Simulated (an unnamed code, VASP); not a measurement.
Ga3BSb2: VASP beside the unnamed code

The input INCAR:

```
SYSTEM = Ga3BSb2
PREC = Accurate
ENCUT = 560
EDIFF = 1E-7
ISMEAR = 0
SIGMA = 0.2
LREAL = .FALSE.
LASPH = .TRUE.
NELM = 120
ALGO = Normal
ISIF = 3
LWAVE = .FALSE.
LCHARG = .FALSE.
GGA = PE
IBRION = 2
NSW = 36
EDIFFG = -0.08
GGA_COMPAT = .FALSE.
NELMIN = 4
```

Contents of KPOINTS:

```
regular mesh
0
G
  4 4 2
  0 0 0
```

Contents of POSCAR:

```
Ga3BSb2
1.0
    4.3445124700      0.0000000000      0.0000000000
   -2.1722562400      3.7624581700      0.0000000000
    0.0000000000      0.0000000000      7.5680965800
Ga B Sb
3 1 2
Direct
    0.6666666700      0.3333333300      0.0000000000
    0.0000000000      0.0000000000      0.1906648600
    0.0000000000      0.0000000000      0.8093351400
    0.3333333300      0.6666666700      0.5000000000
    0.6666666700      0.3333333300      0.5000000000
    0.0000000000      0.0000000000      0.5000000000
```

Input for the unnamed code:

```yaml
crystal:
  lattice:
    - [4.34451247, 0.0, 0.0]
    - [-2.17225624, 3.76245817, 0.0]
    - [0.0, 0.0, 7.56809658]
  atoms:
    - { symbol: Ga, position: [0.66666667, 0.33333333, 0.0] }
    - { symbol: Ga, position: [0.0, 0.0, 0.19066486] }
    - { symbol: Ga, position: [0.0, 0.0, 0.80933514] }
    - { symbol: B, position: [0.33333333, 0.66666667, 0.5] }
    - { symbol: Sb, position: [0.66666667, 0.33333333, 0.5] }
    - { symbol: Sb, position: [0.0, 0.0, 0.5] }
basis:
  ecutwfc: 420
kpoints:
  mp_grid: { grid: [4, 4, 2] }
hamiltonian:
  xc: pbe
scf:
  occupations: { method: gaussian, width: 0.2 }
  lower_state_search: "off"
output:
  forces: true
  stress: true
  eigenvalues: true
relax:
  adjacent_minimum: "off"
  f_tol: 0.08
  max_steps: 16
  cell: { stress_tol: 0.8 }
```

Alike in both runs: task relaxation of cell and atoms; functional PBE; k mesh 4 × 4 × 2; occupations gaussian, width 0.2 eV; no spin polarisation.

```csv
,VASP,unnamed code
version,VASP 6.6.1,unnamed code
potentials or method,"VASP PAW PBE potentials, release 64 (Ga_d, B, Sb_d_GW)","scalar-relativistic, plane waves, PAW"
plane-wave cutoff (eV),560,420
valence electrons in the cell,72,72
```

|  | VASP | unnamed code | unnamed code less VASP |
| --- | --- | --- | --- |
| gap on the k mesh at the Fermi level, each at its own relaxed structure (eV) | none | none | - |
| relaxed volume (Å³/atom) | 27.12 | 26.76 | -0.360 |
| relaxed length of the cell vector where the two differ most in proportion (Å) | 7.615 | 7.571 | -0.0436 |

A gap of «none» marks a metal or a gap that the smearing closes.

The k mesh is coarse, so the values compare programs but aren't converged. Neither program's run includes spin-orbit coupling. Noted on VASP's run: the volume moved by over 15 %.

Run times:

- unnamed code: 72 s of wall time on 1 thread of an Intel Xeon at 2.5 GHz (Skylake/Cascade Lake), started by `dft run input.yaml --threads 1 --pin off --max-ram 2560MiB --backend cpu --events-out ev --progress --plain --runs-dir out`.

Each time is that of a single run on a shared host, so it is rough. The unnamed code's time covers its whole relaxation, of 6 steps. The unnamed code was a development build.
